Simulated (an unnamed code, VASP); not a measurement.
# NaF in VASP and in the unnamed code

```xyz
4
Lattice="3.8681 0.0000 0.0000 -1.9340 3.3498 0.0000 0.0000 0.0000 4.5059" Properties=species:S:1:pos:R:3 pbc="T T T"
Na    0.0000    2.2332   -0.2816
Na    1.9340    1.1166    1.9713
F     0.0000    2.2332    1.9713
F     1.9340    1.1166    4.2243
```

Change from the starting cell: uniaxial_z strain -1.0%.

Alike in both runs: task single point; functional PBE; k mesh 12 × 12 × 6; occupations fermi-dirac, width 0.02 eV; no spin polarisation.

|  | VASP | unnamed code |
| --- | --- | --- |
| version | VASP 6.6.1 | unnamed code |
| potentials or method | VASP PAW PBE potentials, release 64 (Na_pv, F) | plane waves, PAW |
| plane-wave cutoff (eV) | 520 | 420 |
| valence electrons in the cell | 28 | 32 |

The unnamed code gave:

- gap on the k mesh at the Fermi level (eV): 5.73
- pressure (GPa): 3.1
- traceless stress, the component that is largest in VASP (GPa): 1.08

Task: Which values does VASP return?

Result: gap on the k mesh at the Fermi level (eV): 5.71; pressure (GPa): 3.1; traceless stress, the component that is largest in VASP (GPa): 1.10.

The functional is the same, so the differences come from potentials, cutoffs and numerics. VASP's potentials hold 28 valence electrons a cell and the unnamed code's 32, so a difference there can come from the potentials and not from the codes.

Cost of the runs:

|  | VASP | unnamed code |
| --- | --- | --- |
| wall time | not given | 5.3 s |
| run on | 1 core | 2 threads |
| processor | Intel Xeon 6975P-C (Granite Rapids) | Arm Neoverse N1 |
| launch command | `mpirun -np 1 vasp_std > vasp.out` | `dft run input.yaml --threads 2 --pin off --max-ram 2211MiB --backend cpu --events-out ev --progress --plain --runs-dir out` |

Each time is that of a single run on a shared host, so it is rough. A time includes anything else that the run computed. The unnamed code was a development build.
